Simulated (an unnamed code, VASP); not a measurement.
**Na: VASP beside the unnamed code**

```
CELL_PARAMETERS angstrom
0.00000 -3.63397 0.00000
-3.63397 0.00000 0.00000
0.00000 0.00000 -5.09358
ATOMIC_POSITIONS crystal
Na 0.50000 0.55473 0.50000
Na 0.00000 0.94527 0.00000
```

Change from the starting cell: mode 4 frozen in at -0.204 Å, equal normal strain along x, y and z -0.0250.

Alike in both runs: task single point; functional PBEsol; k mesh 12 × 12 × 10; occupations gaussian, width 0.15 eV; no spin polarisation.

```csv
,VASP,unnamed code
version,VASP 6.6.1,unnamed code
potentials or method,"VASP PAW PBE potentials, release 64 (Na_pv)","scalar-relativistic, plane waves, PAW"
plane-wave cutoff (eV),520,520
valence electrons in the cell,14,18
```

```tsv
	VASP	unnamed code	unnamed code less VASP
gap on the k mesh at the Fermi level (eV)	none	none	-
pressure (GPa)	0.8	0.8	+0.02
traceless stress, the component that is largest in VASP (GPa)	-0.33	-0.33	+0.002
rms of the force components (eV/Å)	0.099	0.099	-0.0006
```

VASP's potentials were made for PBE, not for PBEsol. Atom by atom the forces differ by 0.001 eV/Å (rms over components). A gap of «none» marks a metal or a gap that the smearing closes. VASP's potentials hold 14 valence electrons a cell and the unnamed code's 18, so a difference there can come from the potentials and not from the codes.

Cost of the runs:

- unnamed code: 16 s of wall time on 1 thread of an Arm Neoverse V1, started by `dft run input.yaml --threads 1 --pin off --max-ram 2048MiB --backend cpu --events-out ev --progress --plain --runs-dir out`.

Each time is that of a single run on a shared host, so it is rough. A run may also have computed things that aren't shown. The unnamed code was a development build.
